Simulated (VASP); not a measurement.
# B15As16 (a cell with a defect) in VASP: further runs, part 3 of 4

VASP 6.6.1. Earlier steps stand in the parts before.

## 4. Single point, LDA, collinear spin

The input, INCAR:

```
SYSTEM = B15As16
PREC = Accurate ; ENCUT = 420
EDIFF = 1E-6 ; ISMEAR = -1
SIGMA = 0.01 ; LREAL = Auto
LASPH = .TRUE. ; NELM = 200
ALGO = Normal ; ISIF = 2
LWAVE = .FALSE. ; LCHARG = .FALSE.
ISPIN = 2 ; MAGMOM = 0.02 0.02 0 0.02 0 0.02 0 0.02 0.02 0.02 0.02 0 0.02 0 0.02 0.01 0.01 0 0 0.01 0.05 0 0.01 0.01 0.01 0.06 0.06 0.01 0 0.05 0.01
LORBIT = 11 ; NUPDOWN = 1.0
GGA = CA ; NELECT = 127.0
NBANDS = 88 ; GGA_COMPAT = .FALSE.
```

The input, KPOINTS:

```
Automatic mesh
0
Gamma
  1 1 1
  0.25 0.25 0.25
```

The input, POSCAR:

```
B15As16
1.0
   -4.8093417967      4.8093417967     -4.8093417967
    4.8093417967      4.8093417967      4.8093417967
    4.8093417967     -4.8093417967     -4.8093417967
B As
15 16
Direct
    0.0003074547      0.0003390177      0.7506686748
    0.0020956732      0.2485415293      0.4996215562
    0.0004351767      0.5003789271      0.2506582001
   -0.0012097469      0.7477440788     -0.0026693878
    0.2451095628     -0.0044434346      0.4953537789
    0.2493389323      0.2485127258      0.2523623190
    0.2508714755      0.5004656494      0.0059143583
    0.2538479790      0.7517985963      0.7514868864
    0.5004817006      0.0003637800      0.2506166679
    0.4996871470      0.2530977730      0.0013457722
    0.5011778325      0.7515938302      0.5040435176
    0.7503201313      0.0051959946      0.0005337692
    0.7513279840      0.2531564421      0.7499979500
    0.7557408215      0.5004176207      0.5011893306
    0.7470593255      0.7478549658      0.2489998045
    0.0003957594      0.0006147331      0.0009510962
    0.0006373959      0.2508136807      0.7510792221
    0.0032472532      0.5002289559      0.5001625679
   -0.0024068530      0.7471151251      0.2478673002
    0.2503238033      0.0001615713      0.7501480375
    0.2576653043      0.2523413864      0.5080464324
    0.2499314693      0.5001731055      0.2534714763
    0.2501860174      0.7501071553      0.0008407932
    0.5000360387      0.0002428072      0.5006878060
    0.5008008770      0.2508503403      0.2509236342
    0.4951088763      0.5008840036     -0.0061830696
    0.5061355010      0.7492533290      0.7564380152
    0.7507456763      0.0007917180      0.2507242731
    0.7509027272      0.2537257440      0.0010799530
    0.7435630074      0.5007971941      0.7455535317
    0.7505848086      0.7499493937      0.5005489369
```

Potentials or basis: VASP PAW LDA potentials, release 64 (B, As).

On the command line:

```sh
$ cat potpaw_LDA.64/B/POTCAR potpaw_LDA.64/As/POTCAR > POTCAR
$ mpirun -np 1 vasp_std > vasp.out
```

OUTCAR:

```text
SYSTEM = B15As16
   PREC = Accurate
   ENCUT = 420
   EDIFF = 1E-6
   ISMEAR = -1
   LREAL = Auto
   LASPH = .TRUE.
   NELM = 200
   ISIF = 2
   ISPIN = 2
   LORBIT = 11
   NUPDOWN = 1.0
   GGA = CA
   NELECT = 127.0

 ion  position               nearest neighbor table
   1  0.000  0.000  0.751-  31 2.08  16 2.08  17 2.08  20 2.08
   2  0.002  0.249  0.500-  28 2.08  18 2.09  17 2.09  21 2.10
   3  0.000  0.500  0.251-  29 2.07  19 2.07  18 2.07  22 2.07
   4  0.999  0.748  0.997-  23 2.08  16 2.09  19 2.09  30 2.09
   5  0.245  0.996  0.495-  19 2.06  21 2.07  20 2.10  24 2.10
   6  0.249  0.249  0.252-  16 2.08  22 2.09  25 2.09  21 2.10
[... 12 lines left out ...]
  19  0.998  0.747  0.248-   5 2.06   3 2.07   4 2.09  15 2.09
  20  0.250  0.000  0.750-   8 2.08   1 2.08  10 2.09   5 2.10
  21  0.258  0.252  0.508-   5 2.07   2 2.10   6 2.10
  22  0.250  0.500  0.253-   7 2.07   3 2.07  11 2.09   6 2.09
  23  0.250  0.750  0.001-   4 2.08   9 2.08   8 2.09   7 2.10
  24  0.500  0.000  0.501-  11 2.08   9 2.08  13 2.09   5 2.10
  25  0.501  0.251  0.251-  10 2.08   9 2.08   6 2.09  14 2.10
  26  0.495  0.501  0.994-   7 2.07  15 2.09  10 2.10
  27  0.506  0.749  0.756-  12 2.07   8 2.10  11 2.10
  28  0.751  0.001  0.251-   2 2.08   9 2.08  15 2.09  12 2.10
  29  0.751  0.254  0.001-  12 2.07   3 2.07  13 2.09  10 2.09
  30  0.744  0.501  0.746-  14 2.07   4 2.09  13 2.10
  31  0.751  0.750  0.501-  15 2.08   1 2.08  11 2.09  14 2.10
[... 414 lines left out ...]
  volume of cell :      444.96
      direct lattice vectors                 reciprocal lattice vectors
    -4.809341797  4.809341797 -4.809341797     0.000000000  0.103964330 -0.103964330
     4.809341797  4.809341797  4.809341797     0.103964330  0.103964330  0.000000000
     4.809341797 -4.809341797 -4.809341797     0.103964330  0.000000000 -0.103964330

 POSITION                                       TOTAL-FORCE (eV/Angst)
 -----------------------------------------------------------------------------------
      3.61037     -3.60711     -3.61007        -0.002119      0.008474     -0.005668
      3.58809     -1.19745     -1.21761         0.017432      0.008161     -0.006155
      3.60990      1.20309      1.19890        -0.000937     -0.001336      0.000360
      3.58914      3.60318     -6.00387         0.014284     -0.002410      0.006869
      5.99148      3.58446      1.22683         0.008454      0.009810     -0.006064
      1.20972      1.18064     -1.21767         0.007104      0.014196     -0.007217
[... 23 lines left out ...]
      2.41808      2.39893     -4.75317        -0.089657      0.063066     -0.063419
      2.40425      4.80927     -2.41037         0.009120      0.004718     -0.022175
 -----------------------------------------------------------------------------------
    total drift:                                0.059852      0.013613     -0.078869

  FREE ENERGIE OF THE ION-ELECTRON SYSTEM (eV)
  ---------------------------------------------------
  free  energy   TOTEN  =      -182.1578517819 eV

  energy  without entropy=     -182.1573948370  energy(sigma->0) =     -182.15762331

 total charge

# of ion       s       p       d       tot
------------------------------------------
    1        0.642   1.192   0.000   1.834
    2        0.638   1.176   0.000   1.814
    3        0.639   1.218   0.000   1.857
    4        0.638   1.176   0.000   1.814
    5        0.638   1.191   0.000   1.829
    6        0.638   1.175   0.000   1.813
[... 23 lines left out ...]
   30        1.221   1.622   0.064   2.906
   31        1.178   1.685   0.084   2.946
--------------------------------------------------
tot         28.582  44.501   1.268  74.352

 magnetization (x)

# of ion       s       p       d       tot
------------------------------------------
    1        0.001   0.019   0.000   0.020
    2        0.001   0.014   0.000   0.015
    3        0.005  -0.001   0.000   0.004
    4        0.001   0.014   0.000   0.014
    5       -0.000  -0.000   0.000  -0.001
    6        0.001   0.014   0.000   0.015
[... 23 lines left out ...]
   30        0.012   0.067   0.001   0.080
   31        0.000   0.009   0.001   0.011
--------------------------------------------------
tot          0.066   0.516   0.017   0.599
```

OSZICAR:

```text
N       E                     dE             d eps       ncg     rms          rms(c)
DAV:   1     0.387291476987E+03    0.38729E+03   -0.46523E+04   352   0.105E+03
DAV:   2    -0.154341957586E+03   -0.54163E+03   -0.50980E+03   424   0.194E+02
DAV:   3    -0.192726327276E+03   -0.38384E+02   -0.37621E+02   440   0.498E+01
DAV:   4    -0.193488160442E+03   -0.76183E+00   -0.75639E+00   432   0.693E+00
DAV:   5    -0.193516648870E+03   -0.28488E-01   -0.28443E-01   440   0.103E+00    0.196E+01
DAV:   6    -0.183504854123E+03    0.10012E+02   -0.22003E+01   408   0.105E+01    0.941E+00
DAV:   7    -0.182367528775E+03    0.11373E+01   -0.32289E+00   416   0.420E+00    0.346E+00
DAV:   8    -0.182162760421E+03    0.20477E+00   -0.33027E-01   400   0.147E+00    0.120E+00
DAV:   9    -0.182157670100E+03    0.50903E-02   -0.41880E-02   432   0.465E-01    0.504E-01
DAV:  10    -0.182157685582E+03   -0.15482E-04   -0.50833E-03   408   0.208E-01    0.187E-01
DAV:  11    -0.182158157171E+03   -0.47159E-03   -0.98622E-03   424   0.130E-01    0.206E-01
DAV:  12    -0.182157859765E+03    0.29741E-03   -0.17986E-03   424   0.864E-02    0.870E-02
DAV:  13    -0.182157844830E+03    0.14935E-04   -0.97680E-04   416   0.442E-02    0.329E-02
DAV:  14    -0.182157849732E+03   -0.49018E-05   -0.85585E-05   416   0.187E-02    0.194E-02
DAV:  15    -0.182157851511E+03   -0.17788E-05   -0.62458E-06   408   0.588E-03    0.903E-03
DAV:  16    -0.182157851782E+03   -0.27073E-06   -0.11024E-06   224   0.256E-03
   1 F= -.18215785E+03 E0= -.18215762E+03  d E =-.456945E-03  mag=     1.0000
```

stdout:

```text
POSCAR found type information on POSCAR B As
 POSCAR found :  2 types and      31 ions
 scaLAPACK will be used
 LDA part: xc-table for (Slater(with rela. corr.)+CA(PZ))
 , standard interpolation
 POSCAR, INCAR and KPOINTS ok, starting setup
 FFT: planning ... GRIDC
 FFT: planning ... GRID_SOFT
 FFT: planning ... GRID
 WAVECAR not read
 entering main loop
 the old and the new charge density differ
 old charge density:   125.00000 new  127.00000
    0.196E+01
```

It took 5.2 min on 1 thread of Intel Xeon 8259CL, shared host; peak memory 0.36 GiB.

Results:

```
Free energy                                           : -182.1579 eV
Largest force                                         : 0.136 eV/Å
Net moment                                            : 1.00 μB per cell
Site moments                                          : B +0.02, +0.01, +0.00, -0.00 (each value once); As +0.01, +0.08, +0.09 (each value once) μB
Valence electrons inside the program's atomic spheres : B 1.83, 1.81, 1.86 (each value once); As 2.95, 2.94, 2.96, 2.91, 2.90 (each value once)
```

Forces in eV/Å, atoms in the order of the input:
```
B   -0.002  0.008 -0.006
B    0.017  0.008 -0.006
B   -0.001 -0.001  0.000
B    0.014 -0.002  0.007
B    0.008  0.010 -0.006
B    0.007  0.014 -0.007
B   -0.004  0.002  0.012
B    0.007  0.003  0.013
B    0.012 -0.002  0.003
B    0.009 -0.003  0.002
B    0.014  0.018  0.013
B    0.004  0.001  0.010
B   -0.003  0.000  0.006
B    0.004 -0.008  0.009
B   -0.003  0.007  0.000
As  -0.001  0.003  0.012
As  -0.001 -0.008 -0.017
As  -0.007  0.004  0.018
As  -0.010 -0.005 -0.011
As   0.001 -0.001 -0.003
As  -0.084 -0.075  0.076
As   0.006 -0.005  0.024
As  -0.002  0.009 -0.035
As  -0.005 -0.009  0.001
As  -0.011  0.002 -0.019
As   0.052 -0.081 -0.077
As   0.056  0.052  0.074
As   0.002 -0.007  0.012
As   0.001 -0.004 -0.018
As  -0.090  0.063 -0.063
As   0.009  0.005 -0.022
```

Caveat: the k points lie up to 0.92 Å⁻¹ apart; the cell carries a net charge on a neutralising background, which shifts energy and pressure; the total moment is fixed, so each spin has its own Fermi level.

(Part 3 of 4 ends here.)
